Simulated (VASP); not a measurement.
# Be (P6_3/mmc) in VASP: a series of runs

Be is run at these levels: PBEsol; tasks: single point.

Program: VASP 6.6.1. These are calculated values, not measurements. Logs are shortened: lines on timing, memory, paths and dates and some standing lists are left out, and cuts for length are marked.

## 1. The cell of the first run

Symmetry: P6_3/mmc, No. 194, hexagonal system. Conventional cell: a = 2.244 Å, b = 2.244 Å, c = 3.537 Å, α = 90.00°, β = 90.00°, γ = 120.00°. Within 2.9 Å of Be (site symmetry -6m2) lie 12 Be at 2.19 to 2.24 Å.

## 2. Single point, PBEsol

Input file INCAR:

```
PREC     = Accurate       # precision mode
ENCUT    = 520            # plane-wave cutoff, eV
EDIFF    = 1E-7           # SCF threshold, eV
ISMEAR   = -1             # smearing method
SIGMA    = 0.1            # smearing width, eV
LREAL    = F              # projectors in reciprocal space
LASPH    = T              # aspherical terms in the spheres
NELM     = 60             # most SCF steps
ALGO     = Normal         # electronic algorithm
ISIF     = 2              # what is computed and relaxed
LWAVE    = F              # write WAVECAR
LCHARG   = F              # write CHGCAR
GGA      = PS             # functional
NBANDS   = 9              # bands
```

Input file KPOINTS:

```
regular mesh
0
Gamma
  24 24 14
```

Input file POSCAR:

```
Be
1.0
    2.2443334856      0.0000000000      0.0000000000
   -1.1221667428      1.9436498131      0.0000000000
    0.0000000000      0.0000000000      3.5372198710
Be
2
Direct
    0.3333333333      0.6666666667      0.2500000000
    0.6666666667      0.3333333333      0.7500000000
```

Potentials or basis: VASP PAW PBE potentials, release 64 (Be).

Command:

```sh
> cat potpaw_PBE.64/Be/POTCAR > POTCAR
> mpirun -np 1 vasp_std > vasp.out
```

OUTCAR:

```text
PREC = Accurate
   ENCUT = 520
   EDIFF = 1E-7
   ISMEAR = -1
   LREAL = F
   LASPH = T
   NELM = 60
   ISIF = 2
   GGA = PS

 ion  position               nearest neighbor table
   1  0.333  0.667  0.250-   2 2.19   2 2.19   2 2.19   2 2.19   2 2.19   2 2.19
   2  0.667  0.333  0.750-   1 2.19   1 2.19   1 2.19   1 2.19   1 2.19   1 2.19

  LATTYP: Found a hexagonal cell.
 ALAT       =     2.2443334856
 C/A-ratio  =     1.5760669676

  Lattice vectors:

 A1 = (   2.2443334856,   0.0000000000,   0.0000000000)
 A2 = (  -1.1221667428,   1.9436498131,   0.0000000000)
 A3 = (   0.0000000000,   0.0000000000,   3.5372198710)

Analysis of symmetry for initial positions (statically):
=====================================================================
 Subroutine PRICEL returns:
 Original cell was already a primitive cell.

 Routine SETGRP: Setting up the symmetry group for a
 hexagonal supercell.

 Subroutine GETGRP returns: Found 24 space group operations
 (whereof 12 operations were pure point group operations)
 out of a pool of 24 trial point group operations.

The static configuration has the point symmetry D_3d.
 The point group associated with its full space group is D_6h.

Analysis of symmetry for dynamics (positions and initial velocities):
=====================================================================
 Subroutine PRICEL returns:
 Original cell was already a primitive cell.

 Routine SETGRP: Setting up the symmetry group for a
 hexagonal supercell.

 Subroutine GETGRP returns: Found 24 space group operations
 (whereof 12 operations were pure point group operations)
 out of a pool of 24 trial point group operations.

The dynamic configuration has the point symmetry D_3d.
 The point group associated with its full space group is D_6h.

 Subroutine INISYM returns: Found 24 space group operations
 (whereof 12 operations are pure point group operations),
 and found     1 'primitive' translations

----------------------------------------------------------------------------------------

                                     Primitive cell

  volume of cell :      15.4301

  direct lattice vectors                    reciprocal lattice vectors
     2.244333486  0.000000000  0.000000000     0.445566582  0.257247986  0.000000000
    -1.122166743  1.943649813  0.000000000     0.000000000  0.514495972  0.000000000
     0.000000000  0.000000000  3.537219871     0.000000000  0.000000000  0.282707900

  length of vectors
     2.244333486  2.244333486  3.537219871     0.514495972  0.514495972  0.282707900

  position of ions in fractional coordinates (direct lattice)
     0.333333333  0.666666667  0.250000000
     0.666666667  0.333333333  0.750000000

  ion indices of the primitive-cell ions
   primitive index   ion index
                 1           1
                 2           2

----------------------------------------------------------------------------------------

 KPOINTS: regular mesh

Automatic generation of k-mesh.
 Grid dimensions read from file:
 generate k-points for:   24   24   14

 Generating k-lattice:

  Cartesian coordinates                     Fractional coordinates (reciprocal lattice)
     0.018565274  0.010718666  0.000000000     0.041666667  0.000000000  0.000000000
     0.000000000  0.021437332  0.000000000     0.000000000  0.041666667  0.000000000
     0.000000000  0.000000000  0.020193421     0.000000000  0.000000000  0.071428571

  Length of vectors
     0.021437332  0.021437332  0.020193421

  Shift w.r.t. Gamma in fractional coordinates (k-lattice)
     0.000000000  0.000000000  0.000000000

 Subroutine IBZKPT returns following result:
 ===========================================

 Found    488 irreducible k-points:

 Following reciprocal coordinates:
            Coordinates               Weight
  0.000000  0.000000  0.000000      1.000000
  0.041667  0.000000  0.000000      6.000000
  0.083333 -0.000000  0.000000      6.000000
  0.125000  0.000000  0.000000      6.000000
  0.166667 -0.000000  0.000000      6.000000
  0.208333 -0.000000  0.000000      6.000000
[... 16 lines left out ...]
  0.416667  0.041667  0.000000     12.000000
  0.458333  0.041667  0.000000     12.000000
 [... further k-points ...]
   k-points           NKPTS =    488   k-points in BZ     NKDIM =    488   number of bands    NBANDS=      9
   number of dos      NEDOS =    301   number of ions     NIONS =      2
   total plane-waves  NPLWV =   9072
   dimension x,y,z NGX =    18 NGY =   18 NGZ =   28
   dimension x,y,z NGXF=    36 NGYF=   36 NGZF=   56
   ions per type =               2
   NGX,Y,Z   is equivalent  to a cutoff of  13.33, 13.33, 13.16 a.u.
   NGXF,Y,Z  is equivalent  to a cutoff of  26.67, 26.67, 26.32 a.u.
 SYSTEM =  unknown system
   PREC   = accura    normal or accurate (medium, high low for compatibility)
   ISTART =      0    job   : 0-new  1-cont  2-samecut
   ICHARG =      2    charge: 1-file 2-atom 10-const
   ISPIN  =      1    spin polarized calculation?
   LNONCOLLINEAR =      F non collinear calculations
   LSORBIT =      F    spin-orbit coupling
   LASPH  =      T    aspherical Exc in radial PAW
   ENCUT  =  520.0 eV  38.22 Ry    6.18 a.u.   4.17  4.17  6.58*2*pi/ulx,y,z
   NELM   =     60;   NELMIN=  2; NELMDL= -5     # of ELM steps
   EDIFF  = 0.1E-06   stopping-criterion for ELM
   LREAL  =      F    real-space projection
   EDIFFG = 0.1E-05   stopping-criterion for IOM
   NSW    =      0    number of steps for IOM
   IBRION =     -1    ionic relax: 0-MD 1-quasi-New 2-CG
   NFREE  =      0    steps in history (QN), initial steepest desc. (CG)
   ISIF   =      2    stress and relaxation
   ISYM   =      2    0-nonsym 1-usesym 2-fastsym
   POTIM  = 0.5000    time-step for ionic-motion
   TEBEG  =    0.0;   TEEND  =   0.0 temperature during run
   PSTRESS=    0.0 pullay stress
   NELECT =       4.0000    total number of electrons
   NUPDOWN=      -1.0000    fix difference up-down
   EMIN   =  10.00;   EMAX   =-10.00  energy-range for DOS
   EFERMI =   0.00;   METHOD = LEGACY
   ISMEAR =    -1;   SIGMA  =   0.10  broadening in eV -4-tet -1-fermi 0-gaus
   EFERMI_NEDOS =   21; number of points for ismear=-14 and -15
   IALGO  =     38    algorithm
   IMIX   =      4    mixing-type and parameters
     AMIX     =   0.40;   BMIX     =  1.00
     AMIX_MAG =   1.60;   BMIX_MAG =  1.00
  volume/ion in A,a.u.               =       7.72        52.06
  Fermi-wavevector in a.u.,A,eV,Ry     =   1.043852  1.972595 14.825281  1.089627
  Thomas-Fermi vector in A             =   2.178579
   LORBIT       =      0    0 simple, 1 ext, 2 COOP (PROOUT), +10 PAW based schemes
   GGA     = PS    functional components
   LHFCALC =     F    Hartree Fock is set to
   AEXX    =    0.0000 exact exchange contribution
   IVDW    =     0    specifies the selected vdW correction
   LEPSILON=     F    determine dielectric tensor
   LRPA    =     F    only Hartree local field effects (RPA)
 non-spin polarized calculation
  energy-cutoff  :      520.00
  volume of cell :       15.43
 maximum number of plane-waves:       428
 NGX is ok and might be reduce to    18

 number of electron       4.0000000 magnetization

 Free energy of the ion-electron system (eV)
  ---------------------------------------------------
  ext. energy  EPLUGINS =         0.00000000
  ---------------------------------------------------
  free energy    TOTEN  =        -7.99541683 eV

  energy without entropy =       -7.98990494  energy(sigma->0) =       -7.99266088

 E-fermi :   7.2009     XC(G=0): -10.6886

 val. band max:        7.1716632587   @ k =   0.2917   0.2917   0.0000
 cond. band min:       7.2253115253   @ k =   0.2917   0.2500   0.0000
 fundamental gap:      0.0536482666
 Fermi energy:         7.2008573406

 k-point     1 :       0.0000    0.0000    0.0000
  band No.  band energies     occupation
      1      -4.2609      2.00000
      2       2.6598      2.00000
      3       8.4121      0.00001
      4      23.5386      0.00000
      5      23.5386      0.00000
      6      26.4289      0.00000
      7      26.4289      0.00000
      8      28.5456      0.00000
      9      34.7391      0.00000

 k-point     2 :       0.0417    0.0000    0.0000
  band No.  band energies     occupation
      1      -4.2107      2.00000
      2       2.7264      2.00000
      3       8.4257      0.00001
      4      23.1013      0.00000
      5      23.1930      0.00000
      6      26.4393      0.00000
      7      26.6272      0.00000
      8      28.4530      0.00000
      9      33.7658      0.00000

 k-point     3 :       0.0833   -0.0000    0.0000
  band No.  band energies     occupation
      1      -4.0599      2.00000
      2       2.9262      2.00000
      3       8.4648      0.00001
      4      21.9539      0.00000
      5      22.4163      0.00000
      6      26.4372      0.00000
      7      26.9390      0.00000
      8      28.1470      0.00000
      9      32.2274      0.00000

 k-point     4 :       0.1250    0.0000    0.0000
  band No.  band energies     occupation
      1      -3.8085      2.00000
      2       3.2589      2.00000
      3       8.5229      0.00000
      4      20.4035      0.00000
      5      21.5097      0.00000
      6      26.3658      0.00000
      7      27.0472      0.00000
      8      27.5464      0.00000
      9      30.5337      0.00000
[... 205 lines left out ...]
 k-point    22 :       0.3750    0.0417    0.0000
  band No.  band energies     occupation
      1       0.2738      2.00000
      2       6.2793      1.99980
      3       8.5790      0.00000
      4      13.5012      0.00000
      5      16.6064      0.00000
      6      16.9092      0.00000
      7      19.6915      0.00000
      8      24.7084      0.00000
      9      27.6252      0.00000

 k-point    23 :       0.4167    0.0417    0.0000
  band No.  band energies     occupation
      1       1.1936      2.00000
      2       5.1830      2.00000
      3       9.7573      0.00000
      4      13.7714      0.00000
      5      15.2725      0.00000
      6      16.1344      0.00000
      7      18.9156      0.00000
      8      24.5142      0.00000
      9      27.6323      0.00000

 k-point    24 :       0.4583    0.0417    0.0000
  band No.  band energies     occupation
      1       1.9944      2.00000
      2       4.2725      2.00000
      3      10.7601      0.00000
      4      14.0374      0.00000
      5      14.0682      0.00000
      6      15.7712      0.00000
      7      18.5108      0.00000
      8      24.4154      0.00000
      9      27.6383      0.00000

 [... further k-points ...]

------------------------ aborting loop because EDIFF is reached ----------------------------------------

  FORCE on cell =-STRESS in cart. coord.  units (eV):
  Direction    XX          YY          ZZ          XY          YZ          ZX
  --------------------------------------------------------------------------------------
  -------------------------------------------------------------------------------------
  Total        0.2289256      0.2289256      0.2373442      0.0000000      0.0000000      0.0000000
  in kB       23.7704577     23.7704577     24.6445931      0.0000000      0.0000000      0.0000000
  external PRESSURE =      24.0618362 kB  Pullay stress =       0.0000000 kB

 VOLUME and BASIS-vectors are now :
 -----------------------------------------------------------------------------
  energy-cutoff  :      520.00
  volume of cell :       15.43
      direct lattice vectors                 reciprocal lattice vectors
     2.244333486  0.000000000  0.000000000     0.445566582  0.257247986  0.000000000
    -1.122166743  1.943649813  0.000000000     0.000000000  0.514495972  0.000000000
     0.000000000  0.000000000  3.537219871     0.000000000  0.000000000  0.282707900

 POSITION                                       TOTAL-FORCE (eV/Angst)
 -----------------------------------------------------------------------------------
     -0.00000      1.29577      0.88430        -0.000000      0.000000      0.000000
      1.12217      0.64788      2.65291         0.000000      0.000000      0.000000
 -----------------------------------------------------------------------------------
    total drift:                                0.000000     -0.000000      0.000000

  FREE ENERGIE OF THE ION-ELECTRON SYSTEM (eV)
  ---------------------------------------------------
  free  energy   TOTEN  =        -7.9954168292 eV

  energy  without entropy=       -7.9899049358  energy(sigma->0) =       -7.99266088
```

It took 27 s on 1 thread of Intel Xeon 6975P-C (Granite Rapids), shared host; peak memory 0.16 GiB.

What came out:

```
Free energy            : -7.9954 eV
Pressure               : 2.4 GPa
Band gap on the k mesh : zero (bands 2 and 3 overlap by 2.08 eV)
```

Levels at points of the mesh, in eV from the Fermi level:
```csv
k point,band 1,band 2,band 3,band 4,band 5,band 6,band 7
"(0.00, 0.00, 0.00)",-11.46,-4.54,1.21,16.34,16.34,19.23,19.23
"(0.50, 0.00, 0.00)",-5.10,-3.13,3.70,6.58,6.92,9.60,10.34
"(0.00, 0.00, 0.50)",-9.29,-9.29,10.90,10.90,18.02,18.02,18.02
"(0.50, 0.00, 0.50)",-3.70,-3.70,1.68,1.68,12.26,12.26,15.70
```

Caveat: the PAW data sets were made with another functional, which shifts forces and pressure a little.

## 3. Single point, PBEsol

This run uses another cell than the first one, of 7.84 Å³/atom.

Input file INCAR:

```
ALGO = Normal ; EDIFF = 1E-6
ENCUT = 520 ; GGA = PS
ISIF = 2 ; ISMEAR = -1
LASPH = True ; LCHARG = True
LELF = True ; LREAL = False
LVHAR = True ; LWAVE = False
NBANDS = 9 ; NELM = 100
PREC = Accurate ; SIGMA = 0.1
```

Input file KPOINTS:

```
k-points
0
Gamma
  24 24 14
```

Input file POSCAR:

```
Be
1.0
    2.2567956629      0.0000000000      0.0000000000
   -1.1283978314      1.9544423752      0.0000000000
    0.0000000000      0.0000000000      3.5543541683
Be
2
Direct
    0.3333333333      0.6666666667      0.2500000000
    0.6666666667      0.3333333333      0.7500000000
```

Potentials or basis: VASP PAW PBE potentials, release 64 (Be).

Command:

```sh
> cat potpaw_PBE.64/Be/POTCAR > POTCAR
> mpirun -np 1 vasp_std > vasp.out
```

OUTCAR:

```text
EDIFF = 1E-6
   ENCUT = 520
   GGA = PS
   ISIF = 2
   ISMEAR = -1
   LASPH = True
   LREAL = False
   NELM = 100
   PREC = Accurate

 ion  position               nearest neighbor table
   1  0.333  0.667  0.250-   2 2.20   2 2.20   2 2.20   2 2.20   2 2.20   2 2.20
   2  0.667  0.333  0.750-   1 2.20   1 2.20   1 2.20   1 2.20   1 2.20   1 2.20

  LATTYP: Found a hexagonal cell.
 ALAT       =     2.2567956629
 C/A-ratio  =     1.5749561322

  Lattice vectors:

 A1 = (   2.2567956629,   0.0000000000,   0.0000000000)
 A2 = (  -1.1283978314,   1.9544423752,   0.0000000000)
 A3 = (   0.0000000000,   0.0000000000,   3.5543541683)

Analysis of symmetry for initial positions (statically):
=====================================================================
 Subroutine PRICEL returns:
 Original cell was already a primitive cell.

 Routine SETGRP: Setting up the symmetry group for a
 hexagonal supercell.

 Subroutine GETGRP returns: Found 24 space group operations
 (whereof 12 operations were pure point group operations)
 out of a pool of 24 trial point group operations.

[... 168 lines left out ...]
 fundamental gap:      0.0549767574
 Fermi energy:         7.0700768318

 k-point     1 :       0.0000    0.0000    0.0000
  band No.  band energies     occupation
      1      -4.3050      2.00000
      2       2.5931      2.00000
      3       8.2376      0.00002
      4      23.1913      0.00000
      5      23.1913      0.00000
      6      26.0533      0.00000
      7      26.0533      0.00000
      8      28.1583      0.00000
      9      34.3309      0.00000
[... 265 lines left out ...]
 k-point    24 :       0.4583    0.0417    0.0000
  band No.  band energies     occupation
      1       1.9186      2.00000
      2       4.1540      2.00000
      3      10.5941      0.00000
      4      13.8383      0.00000
      5      13.8471      0.00000
      6      15.5372      0.00000
      7      18.2252      0.00000
      8      24.0686      0.00000
      9      27.2075      0.00000

 [... further k-points ...]

------------------------ aborting loop because EDIFF is reached ----------------------------------------

  FORCE on cell =-STRESS in cart. coord.  units (eV):
  Direction    XX          YY          ZZ          XY          YZ          ZX
  --------------------------------------------------------------------------------------
  -------------------------------------------------------------------------------------
  Total        0.0337741      0.0337741      0.0407786      0.0000000      0.0000000      0.0000000
  in kB        3.4515857      3.4515857      4.1674138      0.0000000      0.0000000      0.0000000
  external PRESSURE =       3.6901951 kB  Pullay stress =       0.0000000 kB

 VOLUME and BASIS-vectors are now :
 -----------------------------------------------------------------------------
  energy-cutoff  :      520.00
  volume of cell :       15.68
      direct lattice vectors                 reciprocal lattice vectors
     2.256795663  0.000000000  0.000000000     0.443106133  0.255827445  0.000000000
    -1.128397831  1.954442375  0.000000000     0.000000000  0.511654891  0.000000000
     0.000000000  0.000000000  3.554354168     0.000000000  0.000000000  0.281345064

 POSITION                                       TOTAL-FORCE (eV/Angst)
 -----------------------------------------------------------------------------------
     -0.00000      1.30296      0.88859        -0.000000      0.000000      0.000000
      1.12840      0.65148      2.66577         0.000000     -0.000000      0.000000
 -----------------------------------------------------------------------------------
    total drift:                                0.000000     -0.000000      0.000000

  FREE ENERGIE OF THE ION-ELECTRON SYSTEM (eV)
  ---------------------------------------------------
  free  energy   TOTEN  =        -7.9975375973 eV

  energy  without entropy=       -7.9919943817  energy(sigma->0) =       -7.99476599
```

OSZICAR:

```text
N       E                     dE             d eps       ncg     rms          rms(c)
DAV:   1    -0.325421112248E+01   -0.32542E+01   -0.17850E+03  8904   0.365E+02
DAV:   2    -0.797670925421E+01   -0.47225E+01   -0.45887E+01 13336   0.548E+01
DAV:   3    -0.803060518278E+01   -0.53896E-01   -0.53467E-01 10023   0.379E+00
DAV:   4    -0.803069454093E+01   -0.89358E-04   -0.89354E-04 10884   0.154E-01
DAV:   5    -0.803069459268E+01   -0.51758E-07   -0.51364E-07  9689   0.362E-03    0.125E+00
DAV:   6    -0.800730548545E+01    0.23389E-01   -0.25359E-03  9332   0.497E-01    0.761E-01
DAV:   7    -0.799753879507E+01    0.97667E-02   -0.35260E-03  9241   0.513E-01    0.145E-02
DAV:   8    -0.799753696808E+01    0.18270E-05   -0.14786E-05  9808   0.266E-02    0.622E-03
DAV:   9    -0.799753759727E+01   -0.62919E-06   -0.42437E-07  8706   0.434E-03
   1 F= -.79975376E+01 E0= -.79947660E+01  d E =-.554322E-02
```

Run time: 28 s. Hardware: 1 thread of Intel Xeon 6975P-C (Granite Rapids), shared host; peak memory 0.16 GiB.

What came out:

| Quantity | Value |
| --- | --- |
| Free energy | -7.9975 eV |
| Pressure | 0.4 GPa |
| Band gap on the k mesh | zero (bands 2 and 3 overlap by 2.06 eV) |

Caveat: the PAW data sets were made with another functional, which shifts forces and pressure a little.

The gap in the log of VASP goes by the Fermi energy; the results here count the filled bands.